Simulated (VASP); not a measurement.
# Mo in VASP: single point with PBEsol

Aim: the single point of Mo with PBEsol.

Program: VASP 6.6.1. These are calculated values, not measurements. Logs are shortened: lines on timing, memory, paths and dates and some standing lists are left out, and cuts for length are marked.

## (1) The cell of the first run

The cell holds a single atom in a box, 1 atom: a = 14.000 Å, b = 14.400 Å, c = 14.800 Å, α = 90.00°, β = 90.00°, γ = 90.00°.

## (2) Single point, PBEsol, collinear spin

The input, INCAR:

```
SYSTEM = Mo
PREC = Accurate
ENCUT = 400
EDIFF = 1E-6
ISMEAR = -1
SIGMA = 0.01
LREAL = .FALSE.
LASPH = .TRUE.
NELM = 200
ALGO = Normal
ISIF = 2
LWAVE = .FALSE.
LCHARG = .FALSE.
ISPIN = 2
MAGMOM = 6
LORBIT = 11
LMAXMIX = 4
GGA = PS
NBANDS = 17
ISYM = 0
GGA_COMPAT = .FALSE.
```

The input, KPOINTS:

```
regular mesh
0
G
  1 1 1
  0 0 0
```

The input, POSCAR:

```
Mo
1.0
   14.0000000000      0.0000000000      0.0000000000
    0.0000000000     14.4000000000      0.0000000000
    0.0000000000      0.0000000000     14.8000000000
Mo
1
Direct
    0.5000000000      0.5000000000      0.5000000000
```

Potentials or basis: VASP PAW PBE potentials, release 64 (Mo_sv).

The run is started by

```sh
> cat potpaw_PBE.64/Mo_sv/POTCAR > POTCAR
> mpirun -np 1 vasp_gam > vasp.out
```

OUTCAR:

```text
SYSTEM = Mo
   PREC = Accurate
   ENCUT = 400
   EDIFF = 1E-6
   ISMEAR = -1
   LREAL = .FALSE.
   LASPH = .TRUE.
   NELM = 200
   ISIF = 2
   ISPIN = 2
   LORBIT = 11
   GGA = PS
   ISYM = 0

 ion  position               nearest neighbor table
   1  0.500  0.500  0.500-

IMPORTANT INFORMATION: All symmetrisations will be switched off!
NOSYMM: (Re-)initialisation of all symmetry stuff for point group C_1.

----------------------------------------------------------------------------------------

                                     Primitive cell

  volume of cell :    2983.6800

  direct lattice vectors                    reciprocal lattice vectors
    14.000000000  0.000000000  0.000000000     0.071428571  0.000000000  0.000000000
     0.000000000 14.400000000  0.000000000     0.000000000  0.069444444  0.000000000
     0.000000000  0.000000000 14.800000000     0.000000000  0.000000000  0.067567568

  length of vectors
    14.000000000 14.400000000 14.800000000     0.071428571  0.069444444  0.067567568

  position of ions in fractional coordinates (direct lattice)
     0.500000000  0.500000000  0.500000000

  ion indices of the primitive-cell ions
   primitive index   ion index
                 1           1

----------------------------------------------------------------------------------------

 KPOINTS: regular mesh

Automatic generation of k-mesh.
 Grid dimensions read from file:
 generate k-points for:    1    1    1

 Generating k-lattice:

  Cartesian coordinates                     Fractional coordinates (reciprocal lattice)
     0.071428571  0.000000000  0.000000000     1.000000000  0.000000000  0.000000000
     0.000000000  0.069444444  0.000000000     0.000000000  1.000000000  0.000000000
     0.000000000  0.000000000  0.067567568     0.000000000  0.000000000  1.000000000

  Length of vectors
     0.071428571  0.069444444  0.067567568

  Shift w.r.t. Gamma in fractional coordinates (k-lattice)
     0.000000000  0.000000000  0.000000000

 Subroutine IBZKPT returns following result:
 ===========================================

 Found      1 irreducible k-points:

 Following reciprocal coordinates:
            Coordinates               Weight
  0.000000  0.000000  0.000000      1.000000
   k-points           NKPTS =      1   k-points in BZ     NKDIM =      1   number of bands    NBANDS=     17
   number of dos      NEDOS =    301   number of ions     NIONS =      1
   total plane-waves  NPLWV = 903168
   dimension x,y,z NGX =    96 NGY =   96 NGZ =   98
   dimension x,y,z NGXF=   192 NGYF=  192 NGZF=  196
   ions per type =               1
   NGX,Y,Z   is equivalent  to a cutoff of  11.40, 11.08, 11.01 a.u.
   NGXF,Y,Z  is equivalent  to a cutoff of  22.80, 22.17, 22.02 a.u.
 SYSTEM =  Mo
   PREC   = accura    normal or accurate (medium, high low for compatibility)
   ISTART =      0    job   : 0-new  1-cont  2-samecut
   ICHARG =      2    charge: 1-file 2-atom 10-const
   ISPIN  =      2    spin polarized calculation?
   LNONCOLLINEAR =      F non collinear calculations
   LSORBIT =      F    spin-orbit coupling
   LASPH  =      T    aspherical Exc in radial PAW
   ENCUT  =  400.0 eV  29.40 Ry    5.42 a.u.  22.83 23.48 24.14*2*pi/ulx,y,z
   NELM   =    200;   NELMIN=  2; NELMDL= -5     # of ELM steps
   EDIFF  = 0.1E-05   stopping-criterion for ELM
   LREAL  =      F    real-space projection
   EDIFFG = 0.1E-04   stopping-criterion for IOM
   NSW    =      0    number of steps for IOM
   IBRION =     -1    ionic relax: 0-MD 1-quasi-New 2-CG
   NFREE  =      0    steps in history (QN), initial steepest desc. (CG)
   ISIF   =      2    stress and relaxation
   ISYM   =      0    0-nonsym 1-usesym 2-fastsym
   POTIM  = 0.5000    time-step for ionic-motion
   TEBEG  =    0.0;   TEEND  =   0.0 temperature during run
   PSTRESS=    0.0 pullay stress
   NELECT =      14.0000    total number of electrons
   NUPDOWN=      -1.0000    fix difference up-down
   EMIN   =  10.00;   EMAX   =-10.00  energy-range for DOS
   EFERMI =   0.00;   METHOD = LEGACY
   ISMEAR =    -1;   SIGMA  =   0.01  broadening in eV -4-tet -1-fermi 0-gaus
   EFERMI_NEDOS =   21; number of points for ismear=-14 and -15
   IALGO  =     38    algorithm
   IMIX   =      4    mixing-type and parameters
     AMIX     =   0.40;   BMIX     =  1.00
     AMIX_MAG =   1.60;   BMIX_MAG =  1.00
  volume/ion in A,a.u.               =    2983.68     20134.87
  Fermi-wavevector in a.u.,A,eV,Ry     =   0.274073  0.517923  1.022018  0.075116
  Thomas-Fermi vector in A             =   1.116316
   LORBIT       =     11    0 simple, 1 ext, 2 COOP (PROOUT), +10 PAW based schemes
   GGA     = PS    functional components
   LHFCALC =     F    Hartree Fock is set to
   AEXX    =    0.0000 exact exchange contribution
   IVDW    =     0    specifies the selected vdW correction
   LEPSILON=     F    determine dielectric tensor
   LRPA    =     F    only Hartree local field effects (RPA)
 spin polarized calculation
  energy-cutoff  :      400.00
  volume of cell :     2983.68
 maximum number of plane-waves:     27122
 NGX is ok and might be reduce to    90

 number of electron      14.0000002 magnetization       6.0000001

 Free energy of the ion-electron system (eV)
  ---------------------------------------------------
  ext. energy  EPLUGINS =         0.00000000
  ---------------------------------------------------
  free energy    TOTEN  =        -4.67848399 eV

  energy without entropy =       -4.67848399  energy(sigma->0) =       -4.67848399

 E-fermi :  -4.0461     XC(G=0):  -0.2862

 val. band max:       -4.4711698875   @ k =   0.0000   0.0000   0.0000
 cond. band min:      -1.5793980700   @ k =   0.0000   0.0000   0.0000
 fundamental gap:      2.8917718175
 Fermi energy:        -4.0460839231

 spin component 1

 k-point     1 :       0.0000    0.0000    0.0000
  band No.  band energies     occupation
      1     -64.6343      1.00000
      2     -38.9286      1.00000
      3     -38.9286      1.00000
      4     -38.9286      1.00000
      5      -4.5682      1.00000
      6      -4.4712      1.00000
      7      -4.4712      1.00000
      8      -4.4712      1.00000
      9      -4.4712      1.00000
     10      -4.4712      1.00000
     11      -1.1614      0.00000
     12      -1.1603      0.00000
     13      -1.1588      0.00000
     14      -0.1171      0.00000
     15       0.5397      0.00000
     16       0.5618      0.00000
     17       0.7136      0.00000
 Fermi energy:        -4.0460839231

 spin component 2

 k-point     1 :       0.0000    0.0000    0.0000
  band No.  band energies     occupation
      1     -62.0361      1.00000
      2     -36.0286      1.00000
      3     -36.0286      1.00000
      4     -36.0286      1.00000
      5      -1.5794      0.00000
      6      -1.0970      0.00000
      7      -1.0970      0.00000
      8      -1.0969      0.00000
      9      -1.0969      0.00000
     10      -1.0969      0.00000
     11       0.1708      0.00000
     12       0.6869      0.00000
     13       0.7195      0.00000
     14       0.7554      0.00000
     15       0.7971      0.00000
     16       0.8444      0.00000
     17       1.0707      0.00000

------------------------ aborting loop because EDIFF is reached ----------------------------------------

  FORCE on cell =-STRESS in cart. coord.  units (eV):
  Direction    XX          YY          ZZ          XY          YZ          ZX
  --------------------------------------------------------------------------------------
  -------------------------------------------------------------------------------------
  Total       -0.0975472     -0.0965007     -0.0967338      0.0000010      0.0000005     -0.0000022
  in kB       -0.0523809     -0.0518190     -0.0519441      0.0000005      0.0000003     -0.0000012
  external PRESSURE =      -0.0520480 kB  Pullay stress =       0.0000000 kB

 VOLUME and BASIS-vectors are now :
 -----------------------------------------------------------------------------
  energy-cutoff  :      400.00
  volume of cell :     2983.68
      direct lattice vectors                 reciprocal lattice vectors
    14.000000000  0.000000000  0.000000000     0.071428571  0.000000000  0.000000000
     0.000000000 14.400000000  0.000000000     0.000000000  0.069444444  0.000000000
     0.000000000  0.000000000 14.800000000     0.000000000  0.000000000  0.067567568

 POSITION                                       TOTAL-FORCE (eV/Angst)
 -----------------------------------------------------------------------------------
      7.00000      7.20000      7.40000         0.000000      0.000000      0.000000
 -----------------------------------------------------------------------------------
    total drift:                                0.000000      0.000000      0.000000

  FREE ENERGIE OF THE ION-ELECTRON SYSTEM (eV)
  ---------------------------------------------------
  free  energy   TOTEN  =        -4.6784839866 eV

  energy  without entropy=       -4.6784839866  energy(sigma->0) =       -4.67848399

 total charge

# of ion       s       p       d       tot
------------------------------------------
    1        2.273   5.941   4.016  12.230

 magnetization (x)

# of ion       s       p       d       tot
------------------------------------------
    1        0.278   0.011   4.016   4.305
```

It took 9.1 min on 1 thread of Intel Xeon 8481C, shared host; peak memory 1.9 GiB.

What came out:

- Free energy: -4.6785 eV
- Pressure: 0.0 GPa
- Band gap on the k mesh: 2.89 eV
- Net moment: 6.00 μB per cell
- Site moments: Mo +4.30 μB
- Valence electrons inside the program's atomic spheres: Mo 12.23

Levels at points of the mesh, in eV from the valence-band top:
Spin up:
```tsv
k point	band 8	band 9	band 10	band 11	band 12	band 13
(0.00, 0.00, 0.00)	0.00	0.00	0.00	3.31	3.31	3.31
```
Spin down:
```
           k point  band 1  band 2  band 3  band 4  band 5  band 6  band 7  band 8  band 9
(0.00, 0.00, 0.00)  -57.56  -31.56  -31.56  -31.56    2.89    3.37    3.37    3.37    3.37
```

Caveat: the PAW data sets were made with another functional, which shifts forces and pressure a little.
